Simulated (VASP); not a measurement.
# NaCl (P6_3/mmc) in VASP: a series of runs

Aim: see how the results for NaCl move with the level of theory and the settings. Levels: PBE, r2SCAN. Tasks: single point.

All numbers are computed with VASP 6.6.1; they aren't measurements. Logs are shortened: lines on timing, memory, paths and dates and some standing lists are left out, and cuts for length are marked.

### Step 1. The cell of the first run

Symmetry: P6_3/mmc, No. 194, hexagonal system. Conventional cell: a = 3.892 Å, b = 3.892 Å, c = 6.737 Å, α = 90.00°, β = 90.00°, γ = 120.00°. Na (site symmetry -3m) has 6 Cl at 2.81 Å and 2 Na at 3.37 Å within 3.7 Å. Cl (site symmetry -6m2) has 6 Na at 2.81 Å within 3.7 Å.

### Step 2. Single point, PBE

Contents of INCAR:

```
PREC = Accurate
ENCUT = 520
EDIFF = 1E-6
ISMEAR = 0
SIGMA = 0.01
LREAL = False
LASPH = True
NELM = 80
ALGO = Normal
ISIF = 2
LWAVE = False
LCHARG = False
GGA = PE
NBANDS = 22
```

Contents of KPOINTS:

```
Automatic mesh
0
Gamma
  12 12 4
```

Contents of POSCAR:

```
NaCl
1.0
    3.8922714746      0.0000000000      0.0000000000
   -1.9461357373      3.3708059754      0.0000000000
    0.0000000000      0.0000000000      6.7368164133
Na Cl
2 2
Direct
    0.0000000000      0.0000000000      0.0000000000
    0.0000000000      0.0000000000      0.5000000000
    0.3333333333      0.6666666667      0.2500000000
    0.6666666667      0.3333333333      0.7500000000
```

Potentials or basis: VASP PAW PBE potentials, release 64 (Na_pv, Cl).

The run is started by

```bash
$ cat potpaw_PBE.64/Na_pv/POTCAR potpaw_PBE.64/Cl/POTCAR > POTCAR
$ mpirun -np 1 vasp_std > vasp.out
```

OUTCAR:

```text
PREC = Accurate
   ENCUT = 520
   EDIFF = 1E-6
   ISMEAR = 0
   LREAL = False
   LASPH = True
   NELM = 80
   ISIF = 2
   GGA = PE

 ion  position               nearest neighbor table
   1  0.000  0.000  0.000-
   2  0.000  0.000  0.500-
   3  0.333  0.667  0.250-
   4  0.667  0.333  0.750-

  LATTYP: Found a hexagonal cell.
 ALAT       =     3.8922714746
 C/A-ratio  =     1.7308187410

  Lattice vectors:

 A1 = (   3.8922714746,   0.0000000000,   0.0000000000)
 A2 = (  -1.9461357373,   3.3708059754,   0.0000000000)
 A3 = (   0.0000000000,   0.0000000000,   6.7368164133)

Analysis of symmetry for initial positions (statically):
=====================================================================
 Subroutine PRICEL returns:
 Original cell was already a primitive cell.

 Routine SETGRP: Setting up the symmetry group for a
 hexagonal supercell.

 Subroutine GETGRP returns: Found 24 space group operations
 (whereof 12 operations were pure point group operations)
 out of a pool of 24 trial point group operations.

The static configuration has the point symmetry D_3d.
 The point group associated with its full space group is D_6h.

Analysis of symmetry for dynamics (positions and initial velocities):
=====================================================================
 Subroutine PRICEL returns:
 Original cell was already a primitive cell.

 Routine SETGRP: Setting up the symmetry group for a
 hexagonal supercell.

 Subroutine GETGRP returns: Found 24 space group operations
 (whereof 12 operations were pure point group operations)
 out of a pool of 24 trial point group operations.

The dynamic configuration has the point symmetry D_3d.
 The point group associated with its full space group is D_6h.

 Subroutine INISYM returns: Found 24 space group operations
 (whereof 12 operations are pure point group operations),
 and found     1 'primitive' translations

----------------------------------------------------------------------------------------

                                     Primitive cell

  volume of cell :      88.3877

  direct lattice vectors                    reciprocal lattice vectors
     3.892271475  0.000000000  0.000000000     0.256919387  0.148332477  0.000000000
    -1.946135737  3.370805975  0.000000000     0.000000000  0.296664954  0.000000000
[... 87 lines left out ...]
   ENCUT  =  520.0 eV  38.22 Ry    6.18 a.u.   7.24  7.24 12.53*2*pi/ulx,y,z
   NELM   =     80;   NELMIN=  2; NELMDL= -5     # of ELM steps
   EDIFF  = 0.1E-05   stopping-criterion for ELM
   LREAL  =      F    real-space projection
   EDIFFG = 0.1E-04   stopping-criterion for IOM
   NSW    =      0    number of steps for IOM
   IBRION =     -1    ionic relax: 0-MD 1-quasi-New 2-CG
   NFREE  =      0    steps in history (QN), initial steepest desc. (CG)
   ISIF   =      2    stress and relaxation
   ISYM   =      2    0-nonsym 1-usesym 2-fastsym
   POTIM  = 0.5000    time-step for ionic-motion
   TEBEG  =    0.0;   TEEND  =   0.0 temperature during run
   PSTRESS=    0.0 pullay stress
   NELECT =      28.0000    total number of electrons
   NUPDOWN=      -1.0000    fix difference up-down
   EMIN   =  10.00;   EMAX   =-10.00  energy-range for DOS
   EFERMI =   0.00;   METHOD = LEGACY
   ISMEAR =     0;   SIGMA  =   0.01  broadening in eV -4-tet -1-fermi 0-gaus
   EFERMI_NEDOS =   21; number of points for ismear=-14 and -15
   IALGO  =     38    algorithm
   IMIX   =      4    mixing-type and parameters
     AMIX     =   0.40;   BMIX     =  1.00
     AMIX_MAG =   1.60;   BMIX_MAG =  1.00
  volume/ion in A,a.u.               =      22.10       149.12
  Fermi-wavevector in a.u.,A,eV,Ry     =   1.115999  2.108932 16.945415  1.245453
  Thomas-Fermi vector in A             =   2.252608
   LORBIT       =      0    0 simple, 1 ext, 2 COOP (PROOUT), +10 PAW based schemes
   GGA     = PE    functional components
   LHFCALC =     F    Hartree Fock is set to
   AEXX    =    0.0000 exact exchange contribution
   IVDW    =     0    specifies the selected vdW correction
   LEPSILON=     F    determine dielectric tensor
   LRPA    =     F    only Hartree local field effects (RPA)
 non-spin polarized calculation
 Gauss-broadening in eV      SIGMA  =   0.01
  energy-cutoff  :      520.00
  volume of cell :       88.39
 maximum number of plane-waves:      2419
 NGX is ok and might be reduce to    30

 number of electron      27.9999995 magnetization

 Free energy of the ion-electron system (eV)
  ---------------------------------------------------
  ext. energy  EPLUGINS =         0.00000000
  ---------------------------------------------------
  free energy    TOTEN  =       -13.43812443 eV

  energy without entropy =      -13.43812443  energy(sigma->0) =      -13.43812443

 E-fermi :  -0.4768     XC(G=0):  -8.2246

 val. band max:       -0.5636706324   @ k =   0.0000   0.0000   0.0000
 cond. band min:       4.5079791273   @ k =   0.0000   0.0000   0.0000
 fundamental gap:      5.0716497596
 Fermi energy:        -0.4768470919

 k-point     1 :       0.0000    0.0000    0.0000
  band No.  band energies     occupation
      1     -21.5617      2.00000
      2     -21.5074      2.00000
      3     -21.5074      2.00000
      4     -21.5008      2.00000
      5     -21.5008      2.00000
      6     -21.4957      2.00000
[... 589 lines left out ...]
     21      11.0123      0.00000
     22      12.5489      0.00000

 [... further k-points ...]

------------------------ aborting loop because EDIFF is reached ----------------------------------------

  FORCE on cell =-STRESS in cart. coord.  units (eV):
  Direction    XX          YY          ZZ          XY          YZ          ZX
  --------------------------------------------------------------------------------------
  -------------------------------------------------------------------------------------
  Total        0.6674916      0.6674916      0.7077193      0.0000000      0.0000000      0.0000000
  in kB       12.0994259     12.0994259     12.8286230      0.0000000      0.0000000      0.0000000
  external PRESSURE =      12.3424916 kB  Pullay stress =       0.0000000 kB

 VOLUME and BASIS-vectors are now :
 -----------------------------------------------------------------------------
  energy-cutoff  :      520.00
  volume of cell :       88.39
      direct lattice vectors                 reciprocal lattice vectors
     3.892271475  0.000000000  0.000000000     0.256919387  0.148332477  0.000000000
    -1.946135737  3.370805975  0.000000000     0.000000000  0.296664954  0.000000000
     0.000000000  0.000000000  6.736816413     0.000000000  0.000000000  0.148438066

 POSITION                                       TOTAL-FORCE (eV/Angst)
 -----------------------------------------------------------------------------------
      0.00000      0.00000      0.00000         0.000000      0.000000      0.000000
      0.00000      0.00000      3.36841         0.000000      0.000000      0.000000
     -0.00000      2.24720      1.68420         0.000000     -0.000000     -0.000000
      1.94614      1.12360      5.05261        -0.000000      0.000000     -0.000000
 -----------------------------------------------------------------------------------
    total drift:                               -0.000000      0.000000     -0.000000

  FREE ENERGIE OF THE ION-ELECTRON SYSTEM (eV)
  ---------------------------------------------------
  free  energy   TOTEN  =       -13.4381244337 eV

  energy  without entropy=      -13.4381244337  energy(sigma->0) =      -13.43812443
```

stdout:

```text
POSCAR found type information on POSCAR NaCl
 POSCAR found :  2 types and       4 ions
 scaLAPACK will be used
 LDA part: xc-table for (Slater+PW92), standard interpolation
 POSCAR, INCAR and KPOINTS ok, starting setup
 FFT: planning ... GRIDC
 FFT: planning ... GRID_SOFT
 FFT: planning ... GRID
 WAVECAR not read
 entering main loop
```

Run time: 41 s. Hardware: 1 thread of Intel Xeon 6975P-C (Granite Rapids), shared host; peak memory 0.24 GiB.

Results:

- Free energy: -13.4381 eV
- Pressure: 1.2 GPa
- Band gap on the k mesh: 5.07 eV

Levels at points of the mesh, in eV from the valence-band top:
```csv
k point,band 12,band 13,band 14,band 15,band 16,band 17
"(0.00, 0.00, 0.00)",-0.22,0.00,0.00,5.07,7.37,10.22
"(0.50, 0.00, 0.00)",-0.65,-0.58,-0.32,7.69,7.97,8.23
"(0.00, 0.00, 0.50)",-0.11,-0.11,-0.11,6.54,6.54,9.76
"(0.50, 0.00, 0.50)",-0.66,-0.45,-0.45,7.50,7.50,8.96
```

A k mesh can miss the band edges.

### Step 3. Single point, r2SCAN

POSCAR is that of step 2.

Contents of INCAR.step1:

```
SYSTEM = NaCl
PREC = Accurate
ENCUT = 520
ISMEAR = 0
SIGMA = 0.01
LREAL = .False.
LASPH = .True.
NELM = 80
NBANDS = 22
GGA = PE
ALGO = Normal
EDIFF = 1E-4
LWAVE = .True.
LCHARG = .False.
```

Contents of INCAR.step2:

```
SYSTEM = NaCl
PREC = Accurate
ENCUT = 520
EDIFF = 1E-7
ISMEAR = 0
SIGMA = 0.01
LREAL = .False.
LASPH = .True.
NELM = 80
ALGO = Normal
ISIF = 2
LWAVE = .False.
LCHARG = .False.
METAGGA = R2SCAN
LMIXTAU = .True.
NBANDS = 22
ISTART = 1
```

Contents of KPOINTS:

```
Automatic mesh
0
Gamma
  12 12 4
  0 0 0
```

Potentials or basis: VASP PAW PBE potentials, release 64 (Na_pv, Cl).

The run is started by

```bash
$ cat potpaw_PBE.64/Na_pv/POTCAR potpaw_PBE.64/Cl/POTCAR > POTCAR
$ cp INCAR.step1 INCAR
$ mpirun -np 1 vasp_std > vasp.out
$ cp INCAR.step2 INCAR
$ mpirun -np 1 vasp_std > vasp.out
```

OUTCAR:

```text
SYSTEM = NaCl
   PREC = Accurate
   ENCUT = 520
   EDIFF = 1E-7
   ISMEAR = 0
   LREAL = .False.
   LASPH = .True.
   NELM = 80
   ISIF = 2
   METAGGA = R2SCAN
   ISTART = 1

 ion  position               nearest neighbor table
   1  0.000  0.000  0.000-
   2  0.000  0.000  0.500-
   3  0.333  0.667  0.250-
   4  0.667  0.333  0.750-

  LATTYP: Found a hexagonal cell.
 ALAT       =     3.8922714746
 C/A-ratio  =     1.7308187410

  Lattice vectors:

 A1 = (   3.8922714746,   0.0000000000,   0.0000000000)
 A2 = (  -1.9461357373,   3.3708059754,   0.0000000000)
 A3 = (   0.0000000000,   0.0000000000,   6.7368164133)

Analysis of symmetry for initial positions (statically):
=====================================================================
 Subroutine PRICEL returns:
 Original cell was already a primitive cell.

 Routine SETGRP: Setting up the symmetry group for a
[... 170 lines left out ...]
  ---------------------------------------------------
  free energy    TOTEN  =       -27.47090383 eV

  energy without entropy =      -27.47090383  energy(sigma->0) =      -27.47090383

 E-fermi :  -0.9056     XC(G=0):  -8.7094

 val. band max:       -0.9925256848   @ k =   0.0000   0.0000   0.0000
 cond. band min:       4.8937158147   @ k =   0.0000   0.0000   0.0000
 fundamental gap:      5.8862414995
 Fermi energy:        -0.9056350974

 k-point     1 :       0.0000    0.0000    0.0000
  band No.  band energies     occupation
      1     -22.7011      2.00000
      2     -22.6471      2.00000
      3     -22.6469      2.00000
      4     -22.6408      2.00000
      5     -22.6406      2.00000
      6     -22.6383      2.00000
[... 589 lines left out ...]
     21      11.3778      0.00000
     22      12.9836      0.00000

 [... further k-points ...]

------------------------ aborting loop because EDIFF is reached ----------------------------------------

  FORCE on cell =-STRESS in cart. coord.  units (eV):
  Direction    XX          YY          ZZ          XY          YZ          ZX
  --------------------------------------------------------------------------------------
  -------------------------------------------------------------------------------------
  Total       -0.0826327     -0.0826327     -0.1439776      0.0000000      0.0000000      0.0000000
  in kB       -1.4978585     -1.4978585     -2.6098404      0.0000000      0.0000000      0.0000000
  external PRESSURE =      -1.8685191 kB  Pullay stress =       0.0000000 kB

 VOLUME and BASIS-vectors are now :
 -----------------------------------------------------------------------------
  energy-cutoff  :      520.00
  volume of cell :       88.39
      direct lattice vectors                 reciprocal lattice vectors
     3.892271475  0.000000000  0.000000000     0.256919387  0.148332477  0.000000000
    -1.946135737  3.370805975  0.000000000     0.000000000  0.296664954  0.000000000
     0.000000000  0.000000000  6.736816413     0.000000000  0.000000000  0.148438066

 POSITION                                       TOTAL-FORCE (eV/Angst)
 -----------------------------------------------------------------------------------
      0.00000      0.00000      0.00000        -0.000000      0.000000      0.000000
      0.00000      0.00000      3.36841        -0.000000      0.000000      0.000000
     -0.00000      2.24720      1.68420        -0.000000     -0.000000     -0.000000
      1.94614      1.12360      5.05261         0.000000      0.000000     -0.000000
 -----------------------------------------------------------------------------------
    total drift:                               -0.000000      0.000000     -0.000000

  FREE ENERGIE OF THE ION-ELECTRON SYSTEM (eV)
  ---------------------------------------------------
  free  energy   TOTEN  =       -27.4709038334 eV

  energy  without entropy=      -27.4709038334  energy(sigma->0) =      -27.47090383
```

OUTCAR.step1:

```text
SYSTEM = NaCl
   PREC = Accurate
   ENCUT = 520
   ISMEAR = 0
   LREAL = .False.
   LASPH = .True.
   NELM = 80
[... 831 lines left out ...]
      0.00000      0.00000      3.36841        -0.000000      0.000000      0.000000
     -0.00000      2.24720      1.68420         0.000000      0.000000      0.000000
      1.94614      1.12360      5.05261        -0.000000     -0.000000     -0.000000
 -----------------------------------------------------------------------------------
    total drift:                               -0.000000      0.000000     -0.000000

  FREE ENERGIE OF THE ION-ELECTRON SYSTEM (eV)
  ---------------------------------------------------
  free  energy   TOTEN  =       -13.4381237232 eV

  energy  without entropy=      -13.4381237232  energy(sigma->0) =      -13.43812372
```

Wall time 3.6 min (1 thread of Intel Xeon 6975P-C (Granite Rapids), shared host); peak memory 0.25 GiB.

Results:

- Free energy: -27.4709 eV
- Pressure: -0.2 GPa
- Band gap on the k mesh: 5.89 eV

Caveat: the PAW data sets were made with another functional, which shifts forces and pressure a little.
